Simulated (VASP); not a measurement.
# TaAl14N16 (a cell with a defect) in VASP: further runs, part 2 of 2

VASP 6.6.1.

## 3. Single point, PBE

The input, INCAR:

```
ALGO     = Normal         # electronic algorithm
EDIFF    = 1E-6           # SCF threshold, eV
ENCUT    = 520            # plane-wave cutoff, eV
GGA      = PE             # functional
GGA_COMPAT= F            
ISIF     = 2              # what is computed and relaxed
ISMEAR   = -1             # smearing method
LASPH    = T              # aspherical terms in the spheres
LCHARG   = F              # write CHGCAR
LREAL    = Auto         
LWAVE    = F              # write WAVECAR
NBANDS   = 88             # bands
NELECT   = 134.0        
NELM     = 120            # most SCF steps
PREC     = Accurate       # precision mode
SIGMA    = 0.01           # smearing width, eV
```

The input, KPOINTS:

```
k-points
0
Gamma
  1 1 1
```

The input, POSCAR:

```
TaAl14N16
1.0
    6.2595139100      0.0000000600      0.0000000000
   -3.1297570100      5.4208980300      0.0000000000
    0.0000000000      0.0000000000     10.0348065900
Ta N Al
1 16 14
Direct
    0.2897086162      0.2930521795      0.3369719157
    0.3770477665      0.1235398588      0.4648122471
    0.1343300522      0.3486311643      0.1719626566
    0.3282099274      0.1612647896      0.9443116731
    0.1656943551      0.3291926873      0.7570870382
    0.3627663543      0.6199513364      0.4064111215
    0.1367659718      0.8271998416      0.1918566126
    0.3317192871      0.6840532619      0.9531894725
    0.1694386205      0.8191017365      0.6920250966
    0.8584704918      0.1522520704      0.4190730496
    0.6194693540      0.3505384075      0.2158995274
    0.8061772071      0.1719630118      0.9490105180
    0.6747598634      0.3322790707      0.6913513417
    0.8534946453      0.6609249849      0.4519384563
    0.6661163426      0.8522733566      0.1845904037
    0.8213004014      0.6720807015      0.9390704161
    0.6646810874      0.8341208293      0.6864987320
    0.3365319785      0.1612957807      0.7492850941
    0.1543418318      0.3340881863      0.9735866768
    0.3263276662      0.6920571019      0.2174175437
    0.1823223459      0.7988621009      0.5013932212
    0.3356794225      0.6656944956      0.7606186459
    0.1545236789      0.8422964176      1.0051649635
    0.8043206103      0.1801302932      0.2381613416
    0.7097441037      0.3226771557      0.5021741032
    0.8290708514      0.1660379784      0.7581576119
    0.6436564308      0.3396593980      1.0082764336
    0.8270961775      0.6855212789      0.2532384633
    0.6913308032      0.8329409507      0.4946207937
    0.8335034695      0.6636961127      0.7458758605
    0.6624242606      0.8448393486      0.9987491946
```

Potentials or basis: VASP PAW PBE potentials, release 64 (Ta_pv, N, Al).

The run is started by

```
> cat potpaw_PBE.64/Ta_pv/POTCAR potpaw_PBE.64/N/POTCAR potpaw_PBE.64/Al/POTCAR > POTCAR
> mpirun -np 1 vasp_gam > vasp.out
```

OUTCAR:

```text
EDIFF = 1E-6
   ENCUT = 520
   GGA = PE
   ISIF = 2
   ISMEAR = -1
   LASPH = T
   LREAL = Auto
   NELECT = 134.0
   NELM = 120
   PREC = Accurate

 ion  position               nearest neighbor table
   1  0.290  0.293  0.337-   2 1.91   6 1.99   3 2.04  11 2.26  10 2.52  20 2.68  24 2.93  25 3.03
                            28 3.13  21 3.27  29 3.43
   2  0.377  0.124  0.465-  21 1.81  25 1.85   1 1.91
   3  0.134  0.349  0.172-  24 1.91  20 1.92  19 2.00   1 2.04
   4  0.328  0.161  0.944-  27 1.83  23 1.84  19 1.90  18 1.96
   5  0.166  0.329  0.757-  22 1.82  26 1.83  18 1.84  19 2.17
   6  0.363  0.620  0.406-   1 1.99  20 1.99  29 2.01  21 2.17
   7  0.137  0.827  0.192-  20 1.79  28 1.79  23 1.88
   8  0.332  0.684  0.953-  31 1.85  23 1.89  19 1.91  22 1.94
   9  0.169  0.819  0.692-  22 1.86  30 1.90  21 1.92  18 1.94
  10  0.858  0.152  0.419-  24 1.87  29 1.89  25 1.92   1 2.52
  11  0.619  0.351  0.216-  28 1.87  24 1.94  27 2.09   1 2.26
  12  0.806  0.172  0.949-  31 1.85  27 1.89  19 1.90  26 1.92
  13  0.675  0.332  0.691-  26 1.86  30 1.88  25 1.92  18 1.92
  14  0.853  0.661  0.452-  21 1.86  29 1.86  25 1.91  28 2.01
  15  0.666  0.852  0.185-  24 1.86  31 1.87  20 1.87  28 1.91
  16  0.821  0.672  0.939-  31 1.90  23 1.92  27 1.93  30 1.94
  17  0.665  0.834  0.686-  22 1.93  29 1.93  30 1.93  26 1.94
  18  0.337  0.161  0.749-   5 1.84  13 1.92   9 1.94   4 1.96  19 2.96  26 3.07  27 3.09  23 3.10
                            22 3.10  30 3.13  30 3.13  22 3.16  21 3.17  26 3.19  25 3.20
  19  0.154  0.334  0.974-   4 1.90  12 1.90   8 1.91   3 2.00   5 2.17  26 2.79  22 2.79  18 2.96
                            27 3.07  31 3.08  23 3.10  20 3.12  23 3.20  31 3.20  27 3.23  24 3.27
  20  0.326  0.692  0.217-   7 1.79  15 1.87   3 1.92   6 1.99   1 2.68  23 2.75  31 2.85  24 3.03
                            19 3.12  28 3.13  21 3.16  28 3.18  24 3.24
  21  0.182  0.799  0.501-   2 1.81  14 1.86   9 1.92   6 2.17  25 2.97  22 3.03  29 3.09  30 3.11
                            20 3.16  28 3.17  18 3.17  29 3.19   1 3.27  25 3.29
  22  0.336  0.666  0.761-   5 1.82   9 1.86  17 1.93   8 1.94  19 2.79  31 2.98  21 3.03  18 3.10
                            26 3.11  30 3.13  23 3.13  30 3.14  26 3.15  18 3.16  29 3.29
  23  0.155  0.842  0.005-   4 1.84   7 1.88   8 1.89  16 1.92  20 2.75  28 3.06  27 3.09  31 3.09
                            19 3.10  18 3.10  22 3.13  30 3.13  31 3.17  27 3.17  19 3.20
  24  0.804  0.180  0.238-  15 1.86  10 1.87   3 1.91  11 1.94  27 2.89   1 2.93  25 2.95  31 3.02
                            20 3.03  28 3.10  28 3.17  29 3.21  20 3.24  19 3.27
  25  0.710  0.323  0.502-   2 1.85  14 1.91  13 1.92  10 1.92  24 2.95  21 2.97  26 2.97  29 3.01
                             1 3.03  30 3.08  18 3.20  28 3.20  29 3.25  21 3.29
  26  0.829  0.166  0.758-   5 1.83  13 1.86  12 1.92  17 1.94  19 2.79  25 2.97  31 2.98  18 3.07
                            30 3.10  22 3.11  22 3.15  30 3.16  27 3.18  18 3.19  29 3.21
  27  0.644  0.340  0.008-   4 1.83  12 1.89  16 1.93  11 2.09  24 2.89  19 3.07  23 3.09  18 3.09
                            28 3.09  31 3.11  31 3.16  30 3.17  23 3.17  26 3.18  19 3.23
  28  0.827  0.686  0.253-   7 1.79  11 1.87  15 1.91  14 2.01  29 2.87  23 3.06  27 3.09  24 3.10
                            31 3.10  20 3.13   1 3.13  24 3.17  21 3.17  20 3.18  25 3.20
  29  0.691  0.833  0.495-  14 1.86  10 1.89  17 1.93   6 2.01  28 2.87  25 3.01  30 3.04  21 3.09
                            21 3.19  26 3.21  24 3.21  25 3.25  22 3.29   1 3.43
  30  0.834  0.664  0.746-  13 1.88   9 1.90  17 1.93  16 1.94  29 3.04  25 3.08  26 3.10  21 3.11
                            22 3.13  18 3.13  18 3.13  23 3.13  22 3.14  26 3.16  27 3.17  31 3.18
  31  0.662  0.845  0.999-  12 1.85   8 1.85  15 1.87  16 1.90  20 2.85  22 2.98  26 2.98  24 3.02
                            19 3.08  23 3.09  28 3.10  27 3.11  27 3.16  23 3.17  30 3.18  19 3.20

  LATTYP: Found a hexagonal cell.
 ALAT       =     6.2595139100
 C/A-ratio  =     1.6031287308

  Lattice vectors:

 A1 = (   6.2595139100,   0.0000000600,   0.0000000000)
 A2 = (  -3.1297570100,   5.4208980300,   0.0000000000)
 A3 = (   0.0000000000,   0.0000000000,  10.0348065900)

Analysis of symmetry for initial positions (statically):
=====================================================================
 Subroutine PRICEL returns:
[... 148 lines left out ...]
   PREC   = accura    normal or accurate (medium, high low for compatibility)
   ISTART =      0    job   : 0-new  1-cont  2-samecut
   ICHARG =      2    charge: 1-file 2-atom 10-const
   ISPIN  =      1    spin polarized calculation?
   LNONCOLLINEAR =      F non collinear calculations
   LSORBIT =      F    spin-orbit coupling
   LASPH  =      T    aspherical Exc in radial PAW
   ENCUT  =  520.0 eV  38.22 Ry    6.18 a.u.  11.64 11.64 18.66*2*pi/ulx,y,z
   NELM   =    120;   NELMIN=  2; NELMDL= -5     # of ELM steps
   EDIFF  = 0.1E-05   stopping-criterion for ELM
   LREAL  =      T    real-space projection
   EDIFFG = 0.1E-04   stopping-criterion for IOM
   NSW    =      0    number of steps for IOM
[... 5 lines left out ...]
   TEBEG  =    0.0;   TEEND  =   0.0 temperature during run
   PSTRESS=    0.0 pullay stress
   NELECT =     134.0000    total number of electrons
   NUPDOWN=      -1.0000    fix difference up-down
   EMIN   =  10.00;   EMAX   =-10.00  energy-range for DOS
   EFERMI =   0.00;   METHOD = LEGACY
   ISMEAR =    -1;   SIGMA  =   0.01  broadening in eV -4-tet -1-fermi 0-gaus
   EFERMI_NEDOS =   21; number of points for ismear=-14 and -15
   IALGO  =     38    algorithm
   IMIX   =      4    mixing-type and parameters
     AMIX     =   0.40;   BMIX     =  1.00
     AMIX_MAG =   1.60;   BMIX_MAG =  1.00
  volume/ion in A,a.u.               =      10.98        74.12
  Fermi-wavevector in a.u.,A,eV,Ry     =   1.199691  2.267088 19.582308  1.439259
  Thomas-Fermi vector in A             =   2.335547
   LORBIT       =      0    0 simple, 1 ext, 2 COOP (PROOUT), +10 PAW based schemes
   GGA     = PE    functional components
   LHFCALC =     F    Hartree Fock is set to
   AEXX    =    0.0000 exact exchange contribution
   IVDW    =     0    specifies the selected vdW correction
   LEPSILON=     F    determine dielectric tensor
   LRPA    =     F    only Hartree local field effects (RPA)
 non-spin polarized calculation
  energy-cutoff  :      520.00
  volume of cell :      340.50
 maximum number of plane-waves:      4582
 NGX is ok and might be reduce to    48
   NGX = 23   NGY = 23   NGZ = 37

 number of electron     133.9999999 magnetization

 Free energy of the ion-electron system (eV)
  ---------------------------------------------------
  ext. energy  EPLUGINS =         0.00000000
  ---------------------------------------------------
  free energy    TOTEN  =      -218.76051201 eV

  energy without entropy =     -218.76051201  energy(sigma->0) =     -218.76051201

 E-fermi :   6.5254     XC(G=0): -10.7841

 val. band max:        6.2416111841   @ k =   0.0000   0.0000   0.0000
 cond. band min:       8.0548343856   @ k =   0.0000   0.0000   0.0000
 fundamental gap:      1.8132232015
 Fermi energy:         6.5254235326

 k-point     1 :       0.0000    0.0000    0.0000
  band No.  band energies     occupation
      1     -28.6149      2.00000
      2     -28.4011      2.00000
      3     -28.3413      2.00000
      4      -9.4935      2.00000
      5      -8.6992      2.00000
      6      -8.5157      2.00000
[... 71 lines left out ...]
     78      11.3240      0.00000
     79      11.4922      0.00000
 [bands above 79 left out]

------------------------ aborting loop because EDIFF is reached ----------------------------------------

  FORCE on cell =-STRESS in cart. coord.  units (eV):
  Direction    XX          YY          ZZ          XY          YZ          ZX
  --------------------------------------------------------------------------------------
  -------------------------------------------------------------------------------------
  Total       16.4124751     28.1209036     -0.3711449      5.0712926     -7.3489400     15.7228758
  in kB       77.2260473    132.3180213     -1.7463578     23.8620852    -34.5791593     73.9812580
  external PRESSURE =      69.2659036 kB  Pullay stress =       0.0000000 kB

 VOLUME and BASIS-vectors are now :
 -----------------------------------------------------------------------------
  energy-cutoff  :      520.00
  volume of cell :      340.50
      direct lattice vectors                 reciprocal lattice vectors
     6.259513910  0.000000060  0.000000000     0.159756813  0.092235641  0.000000000
    -3.129757010  5.420898030  0.000000000    -0.000000002  0.184471279  0.000000000
     0.000000000  0.000000000 10.034806590     0.000000000  0.000000000  0.099653141

 POSITION                                       TOTAL-FORCE (eV/Angst)
 -----------------------------------------------------------------------------------
      0.89625      1.58861      3.38145        -0.010597     -0.034515     -0.012884
      1.97349      0.66970      4.66430         0.090229     -0.053779      0.080044
     -0.25029      1.88989      1.72561        -0.053276      0.025015     -0.072481
      1.54972      0.87420      9.47599         0.004575     -0.000013     -0.008118
      0.00687      1.78452      7.59722        -0.003949     -0.003875     -0.006265
      0.33044      3.36069      4.07826        -0.015413      0.068654      0.019638
[... 23 lines left out ...]
      3.14012      3.59783      7.48472         0.002335     -0.008726     -0.005580
      1.50231      4.57979     10.02225         0.001953      0.001052     -0.001386
 -----------------------------------------------------------------------------------
    total drift:                                0.000411     -0.008120      0.015141

  FREE ENERGIE OF THE ION-ELECTRON SYSTEM (eV)
  ---------------------------------------------------
  free  energy   TOTEN  =      -218.7605120093 eV

  energy  without entropy=     -218.7605120093  energy(sigma->0) =     -218.76051201
```

It took 79 s on 1 thread of Intel Xeon 8481C, shared host; peak memory 0.42 GiB.

What came out:

```
Free energy   : -218.7605 eV
Largest force : 0.132 eV/Å
```

Forces on the atoms (eV/Å):
```
Ta  -0.011 -0.035 -0.013
N    0.090 -0.054  0.080
N   -0.053  0.025 -0.072
N    0.005  0.000 -0.008
N   -0.004 -0.004 -0.006
N   -0.015  0.069  0.020
N    0.006  0.015 -0.004
N    0.002  0.006 -0.003
N   -0.001  0.002  0.004
N   -0.015 -0.014 -0.007
N    0.031  0.002 -0.032
N    0.005 -0.001  0.001
N    0.004 -0.007 -0.004
N    0.003 -0.020 -0.005
N   -0.009 -0.003  0.014
N   -0.001  0.006  0.006
N   -0.002 -0.001 -0.001
Al   0.003  0.000  0.005
Al   0.006  0.002 -0.004
Al  -0.002 -0.015  0.001
Al  -0.016  0.024  0.005
Al  -0.001  0.000 -0.001
Al  -0.007 -0.003 -0.007
Al   0.002 -0.009 -0.003
Al  -0.017  0.008  0.006
Al  -0.013  0.003  0.012
Al   0.001  0.000  0.015
Al  -0.010 -0.002  0.001
Al   0.017  0.013  0.008
Al   0.002 -0.009 -0.006
Al   0.002  0.001 -0.001
```

Caveat: the k points lie up to 1.16 Å⁻¹ apart, too coarse for converged energies, forces and pressures; the cell carries a net charge on a neutralising background, which shifts energy and pressure; the cell is charged against a uniform background, so pressure and absolute levels hang on convention; spin-orbit coupling is left out, which moves the levels of the heavy elements.
